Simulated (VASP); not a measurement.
# BaZnSiF (P1) in VASP: single point with r2SCAN

Aim: the single point of BaZnSiF with r2SCAN.

All numbers are computed with VASP 6.6.1; they aren't measurements. Logs are shortened: lines on timing, memory, paths and dates and some standing lists are left out, and cuts for length are marked.

### Step 1. The cell of the first run

The typed cell holds 8 atoms: a = 4.222 Å, b = 4.420 Å, c = 9.150 Å, α = 91.82°, β = 90.00°, γ = 89.98°.

### Step 2. Single point, r2SCAN

Contents of POSCAR:

```
BaZnSiF
1.0
    4.2224996802      0.0013686014      0.0004790908
   -0.0002660324      4.4191250210     -0.0666823125
   -0.0002594233     -0.1518155231      9.1485285788
Ba F Zn Si
2 2 2 2
Direct
    0.7422892403      0.7316619593      0.3388252651
    0.2422112741      0.2481465085      0.6727270165
    0.2422487842      0.7374638859      0.5101498254
    0.7422508310      0.2423452287      0.5014021399
    0.2422393736      0.6690238287      1.0072852623
    0.7424147322      0.3107905467      0.0044744657
    0.2424459478      0.1722346422      0.1333689365
    0.7421998168      0.8075784000      0.8783900886
```

Contents of INCAR.step1:

```
  ALGO = Normal
  EDIFF = 1E-5
  ENCUT = 910
  GGA = PE
  GGA_COMPAT = False
  ISMEAR = 0
  LASPH = True
  LCHARG = False
  LREAL = False
  LWAVE = True
  NBANDS = 43
  NELM = 120
  PREC = Accurate
  SIGMA = 0.0433
```

Contents of INCAR.step2:

```
  ALGO = Normal
  EDIFF = 1E-6
  ENCUT = 910
  GGA_COMPAT = False
  ISIF = 2
  ISMEAR = 0
  ISTART = 1
  LASPH = True
  LCHARG = False
  LMIXTAU = True
  LREAL = False
  LWAVE = False
  METAGGA = R2SCAN
  NBANDS = 43
  NELM = 120
  PREC = Accurate
  SIGMA = 0.0433
```

Contents of KPOINTS:

```
Automatic mesh
0
Gamma
  5 5 2
  0.5 0 0
```

Potentials or basis: VASP PAW PBE potentials, release 64 (Ba_sv, F_h, Zn, Si).

On the command line:

```bash
$ cat potpaw_PBE.64/Ba_sv/POTCAR potpaw_PBE.64/F_h/POTCAR potpaw_PBE.64/Zn/POTCAR potpaw_PBE.64/Si/POTCAR > POTCAR
$ cp INCAR.step1 INCAR
$ mpirun -np 1 vasp_std > vasp.out
$ cp INCAR.step2 INCAR
$ mpirun -np 1 vasp_std > vasp.out
```

OUTCAR:

```text
EDIFF = 1E-6
   ENCUT = 910
   ISIF = 2
   ISMEAR = 0
   ISTART = 1
   LASPH = True
   LREAL = False
   METAGGA = R2SCAN
   NELM = 120
   PREC = Accurate

 ion  position               nearest neighbor table
   1  0.742  0.732  0.339-   3 2.63   3 2.63   4 2.66   4 2.66   7 3.47   7 3.47   6 3.53   5 3.70
                             5 3.70   7 3.72   7 3.72   2 4.31   2 4.31   2 4.33   2 4.33
   2  0.242  0.248  0.673-   4 2.63   4 2.63   3 2.66   3 2.66   8 3.47   8 3.47   5 3.53   6 3.70
                             6 3.70   8 3.72   8 3.72   1 4.31   1 4.31   1 4.33   1 4.33
   3  0.242  0.737  0.510-   1 2.63   1 2.63   2 2.66   2 2.66
   4  0.742  0.242  0.501-   2 2.63   2 2.63   1 2.66   1 2.66
   5  0.242  0.669  0.007-   7 2.47   8 2.50   8 2.50   7 2.51   6 2.64   6 2.64   2 3.53   1 3.70
                             1 3.70
   6  0.742  0.311  0.004-   8 2.47   7 2.50   7 2.50   8 2.51   5 2.64   5 2.64   1 3.53   2 3.70
                             2 3.70
   7  0.242  0.172  0.133-   5 2.47   6 2.50   6 2.50   5 2.51   1 3.47   1 3.47   1 3.72   1 3.72

   8  0.742  0.808  0.878-   6 2.47   5 2.50   5 2.50   6 2.51   2 3.47   2 3.47   2 3.72   2 3.72

  LATTYP: Found a triclinic cell.
 ALAT       =     4.4196281012
 B/A-ratio  =     2.3274750696
 C/A-ratio  =     0.9553971132
 COS(alpha) =     0.0000417397
 COS(beta)  =     0.0002621790
 COS(gamma) =     0.4578256162

  Lattice vectors:

 A1 = (   0.0002660324,  -4.4191250210,   0.0666823125)
 A2 = (   0.0000066091,  -4.5709405441,   9.2152108913)
 A3 = (  -4.2224996802,  -0.0013686014,  -0.0004790908)

Analysis of symmetry for initial positions (statically):
=====================================================================
 Subroutine PRICEL returns:
 Original cell was already a primitive cell.

 Routine SETGRP: Setting up the symmetry group for a
 triclinic supercell.

 Subroutine GETGRP returns: Found  1 space group operations
 (whereof  1 operations were pure point group operations)
 out of a pool of  2 trial point group operations.

The static configuration has the point symmetry C_1 .

Analysis of symmetry for dynamics (positions and initial velocities):
=====================================================================
 Subroutine PRICEL returns:
 Original cell was already a primitive cell.

 Routine SETGRP: Setting up the symmetry group for a
 triclinic supercell.

 Subroutine GETGRP returns: Found  1 space group operations
 (whereof  1 operations were pure point group operations)
 out of a pool of  2 trial point group operations.

The dynamic configuration has the point symmetry C_1 .

 Subroutine INISYM returns: Found  1 space group operations
 (whereof  1 operations are pure point group operations),
 and found     1 'primitive' translations

----------------------------------------------------------------------------------------

                                     Primitive cell

  volume of cell :     170.6666

  direct lattice vectors                    reciprocal lattice vectors
     4.222499680  0.001368601  0.000479091     0.236826537  0.000014362  0.000006954
    -0.000266032  4.419125021 -0.066682312    -0.000073790  0.226345813  0.003756100
    -0.000259423 -0.151815523  9.148528579    -0.000012940  0.001649801  0.109334573

  length of vectors
     4.222499929  4.419628101  9.149788149     0.236826538  0.226376988  0.109347020

  position of ions in fractional coordinates (direct lattice)
     0.742289240  0.731661959  0.338825265
     0.242211274  0.248146508  0.672727016
     0.242248784  0.737463886  0.510149825
     0.742250831  0.242345229  0.501402140
     0.242239374  0.669023829  0.007285262
     0.742414732  0.310790547  0.004474466
     0.242445948  0.172234642  0.133368936
     0.742199817  0.807578400  0.878390089

  ion indices of the primitive-cell ions
   primitive index   ion index
                 1           1
                 2           2
                 3           3
                 4           4
                 5           5
                 6           6
                 7           7
                 8           8

----------------------------------------------------------------------------------------

 KPOINTS: Automatic mesh

Automatic generation of k-mesh.
 Grid dimensions read from file:
 generate k-points for:    5    5    2

 Generating k-lattice:

  Cartesian coordinates                     Fractional coordinates (reciprocal lattice)
     0.047365307  0.000002872  0.000001391     0.200000000 -0.000000000 -0.000000000
    -0.000014758  0.045269163  0.000751220     0.000000000  0.200000000 -0.000000000
    -0.000006470  0.000824901  0.054667286     0.000000000  0.000000000  0.500000000

  Length of vectors
     0.047365308  0.045275398  0.054673510

  Shift w.r.t. Gamma in fractional coordinates (k-lattice)
     0.500000000  0.000000000  0.000000000

 Subroutine IBZKPT returns following result:
 ===========================================

 Found     26 irreducible k-points:

 Following reciprocal coordinates:
            Coordinates               Weight
  0.100000 -0.000000  0.000000      2.000000
  0.300000 -0.000000 -0.000000      2.000000
  0.500000 -0.000000  0.000000      1.000000
  0.100000  0.200000  0.000000      2.000000
  0.300000  0.200000  0.000000      2.000000
  0.500000  0.200000  0.000000      2.000000
[... 16 lines left out ...]
  0.300000  0.400000  0.500000      2.000000
  0.500000  0.400000  0.500000      2.000000
 [... further k-points ...]
   k-points           NKPTS =     26   k-points in BZ     NKDIM =     26   number of bands    NBANDS=     43
   number of dos      NEDOS =    301   number of ions     NIONS =      8
   total plane-waves  NPLWV = 181440
   dimension x,y,z NGX =    42 NGY =   48 NGZ =   90
   dimension x,y,z NGXF=    84 NGYF=   96 NGZF=  180
   ions per type =               2   2   2   2
   NGX,Y,Z   is equivalent  to a cutoff of  16.54, 18.06, 16.35 a.u.
   NGXF,Y,Z  is equivalent  to a cutoff of  33.07, 36.11, 32.70 a.u.
 SYSTEM =  unknown system
   PREC   = accura    normal or accurate (medium, high low for compatibility)
   ISTART =      1    job   : 0-new  1-cont  2-samecut
   ICHARG =      0    charge: 1-file 2-atom 10-const
   ISPIN  =      1    spin polarized calculation?
   LNONCOLLINEAR =      F non collinear calculations
   LSORBIT =      F    spin-orbit coupling
   LASPH  =      T    aspherical Exc in radial PAW
   ENCUT  =  910.0 eV  66.88 Ry    8.18 a.u.  10.39 10.87 22.51*2*pi/ulx,y,z
   NELM   =    120;   NELMIN=  2; NELMDL=  0     # of ELM steps
   EDIFF  = 0.1E-05   stopping-criterion for ELM
   LREAL  =      F    real-space projection
   EDIFFG = 0.1E-04   stopping-criterion for IOM
   NSW    =      0    number of steps for IOM
   IBRION =     -1    ionic relax: 0-MD 1-quasi-New 2-CG
   NFREE  =      0    steps in history (QN), initial steepest desc. (CG)
   ISIF   =      2    stress and relaxation
   ISYM   =      2    0-nonsym 1-usesym 2-fastsym
   POTIM  = 0.5000    time-step for ionic-motion
   TEBEG  =    0.0;   TEEND  =   0.0 temperature during run
   PSTRESS=    0.0 pullay stress
   NELECT =      66.0000    total number of electrons
   NUPDOWN=      -1.0000    fix difference up-down
   EMIN   =  10.00;   EMAX   =-10.00  energy-range for DOS
   EFERMI =   0.00;   METHOD = LEGACY
   ISMEAR =     0;   SIGMA  =   0.04  broadening in eV -4-tet -1-fermi 0-gaus
   EFERMI_NEDOS =   21; number of points for ismear=-14 and -15
   IALGO  =     38    algorithm
   IMIX   =      4    mixing-type and parameters
     AMIX     =   0.40;   BMIX     =  1.00
     AMIX_MAG =   1.60;   BMIX_MAG =  1.00
  volume/ion in A,a.u.               =      21.33       143.96
  Fermi-wavevector in a.u.,A,eV,Ry     =   1.192724  2.253922 19.355524  1.422591
  Thomas-Fermi vector in A             =   2.328756
   LORBIT       =      0    0 simple, 1 ext, 2 COOP (PROOUT), +10 PAW based schemes
   METAGGA = R2SCAN    functional components
   LHFCALC =     F    Hartree Fock is set to
   AEXX    =    0.0000 exact exchange contribution
   IVDW    =     0    specifies the selected vdW correction
   LEPSILON=     F    determine dielectric tensor
   LRPA    =     F    only Hartree local field effects (RPA)
 non-spin polarized calculation
 Gauss-broadening in eV      SIGMA  =   0.04
  energy-cutoff  :      910.00
  volume of cell :      170.67
 maximum number of plane-waves:     10665
 NGX is ok and might be reduce to    42
   NGX = 21   NGY = 21   NGZ = 45

 number of electron      65.9999999 magnetization

 Free energy of the ion-electron system (eV)
  ---------------------------------------------------
  ext. energy  EPLUGINS =         0.00000000
  ---------------------------------------------------
  free energy    TOTEN  =      -107.80398898 eV

  energy without entropy =     -107.80191496  energy(sigma->0) =     -107.80295197

 E-fermi :   3.4045     XC(G=0): -10.0866

 val. band max:        3.4039376828   @ k =  -0.3000   0.4000   0.0000
 cond. band min:       3.8587078730   @ k =   0.5000  -0.0000   0.0000
 fundamental gap:      0.4547701902
 Fermi energy:         3.4045087665

 k-point     1 :       0.1000   -0.0000    0.0000
  band No.  band energies     occupation
      1     -25.3163      2.00000
      2     -25.0992      2.00000
      3     -21.9575      2.00000
      4     -21.9535      2.00000
      5     -10.0503      2.00000
      6     -10.0409      2.00000
[... 35 lines left out ...]
     42       8.3895      0.00000
     43       8.8111      0.00000

 k-point     2 :       0.3000   -0.0000   -0.0000
  band No.  band energies     occupation
      1     -25.2328      2.00000
      2     -25.0951      2.00000
      3     -22.0099      2.00000
      4     -22.0030      2.00000
      5     -10.1790      2.00000
      6     -10.0946      2.00000
[... 1004 lines left out ...]
 k-point    24 :       0.5000    0.4000    0.5000
  band No.  band energies     occupation
      1     -25.0827      2.00000
      2     -25.0808      2.00000
      3     -22.1119      2.00000
      4     -22.1117      2.00000
      5     -10.2005      2.00000
      6     -10.2002      2.00000
[... 35 lines left out ...]
     42       8.9507      0.00000
     43      10.1649      0.00000

 [... further k-points ...]

------------------------ aborting loop because EDIFF is reached ----------------------------------------

  FORCE on cell =-STRESS in cart. coord.  units (eV):
  Direction    XX          YY          ZZ          XY          YZ          ZX
  --------------------------------------------------------------------------------------
  -------------------------------------------------------------------------------------
  Total        0.6634505      0.6222870      0.6136229     -0.0000410     -0.0505341      0.0064620
  in kB        6.2283167      5.8418837      5.7605473     -0.0003849     -0.4744026      0.0606640
  external PRESSURE =       5.9435825 kB  Pullay stress =       0.0000000 kB

 VOLUME and BASIS-vectors are now :
 -----------------------------------------------------------------------------
  energy-cutoff  :      910.00
  volume of cell :      170.67
      direct lattice vectors                 reciprocal lattice vectors
     4.222499680  0.001368601  0.000479091     0.236826537  0.000014362  0.000006954
    -0.000266032  4.419125021 -0.066682312    -0.000073790  0.226345813  0.003756100
    -0.000259423 -0.151815523  9.148528579    -0.000012940  0.001649801  0.109334573

 POSITION                                       TOTAL-FORCE (eV/Angst)
 -----------------------------------------------------------------------------------
      3.13403      3.18288      3.05132        -0.000515     -0.013682     -0.117440
      1.02250      0.99479      6.13803        -0.000379      0.013984      0.119723
      1.02257      3.18183      4.61806        -0.001922      0.000107      0.020183
      3.13396      0.99585      4.57129        -0.001916      0.000226     -0.017632
      1.02268      2.95573      0.02215         0.003598      0.005309      0.006915
      3.13476      1.37376      0.02057         0.003005     -0.006717     -0.009846
      1.02365      0.74121      1.20876        -0.000963      0.012589     -0.013782
      3.13350      3.43645      7.98248        -0.000908     -0.011815      0.011878
 -----------------------------------------------------------------------------------
    total drift:                                0.005370     -0.001144     -0.000811

  FREE ENERGIE OF THE ION-ELECTRON SYSTEM (eV)
  ---------------------------------------------------
  free  energy   TOTEN  =      -107.8039889825 eV

  energy  without entropy=     -107.8019149575  energy(sigma->0) =     -107.80295197
```

It took 19 min on 1 thread of Intel Xeon 6975P-C (Granite Rapids), shared host; peak memory 0.74 GiB.

What came out:

```yaml
Free_energy: -107.8040 eV
Pressure: 0.6 GPa
Largest_force: 0.121 eV/Å
Band_gap_on_the_k_mesh: zero (bands 33 and 34 overlap by 1.92 eV)
```

Forces on the atoms (eV/Å):
```
Ba  -0.001 -0.014 -0.117
Ba   0.000  0.014  0.120
F   -0.002  0.000  0.020
F   -0.002  0.000 -0.018
Zn   0.004  0.005  0.007
Zn   0.003 -0.007 -0.010
Si  -0.001  0.013 -0.014
Si  -0.001 -0.012  0.012
```

Levels at points of the mesh, in eV from the Fermi level:
```
           k point  band 29  band 30  band 31  band 32  band 33  band 34  band 35  band 36  band 37  band 38
(0.50, 0.00, 0.00)    -3.54    -3.54    -1.18    -1.18     0.45     0.46     1.79     1.79     3.19     3.19
(0.50, 0.00, 0.50)    -3.53    -3.52    -1.18    -1.18     0.51     0.51     1.89     1.89     3.25     3.25
```

Caveat: the cutoff is under 1.25 times the usual one of these potentials, so pressure, stress and relaxed cells hold a basis-set (Pulay) error; the PAW data sets were made with another functional, which shifts forces and pressure a little; spin-orbit coupling is left out, which moves the levels of the heavy elements.
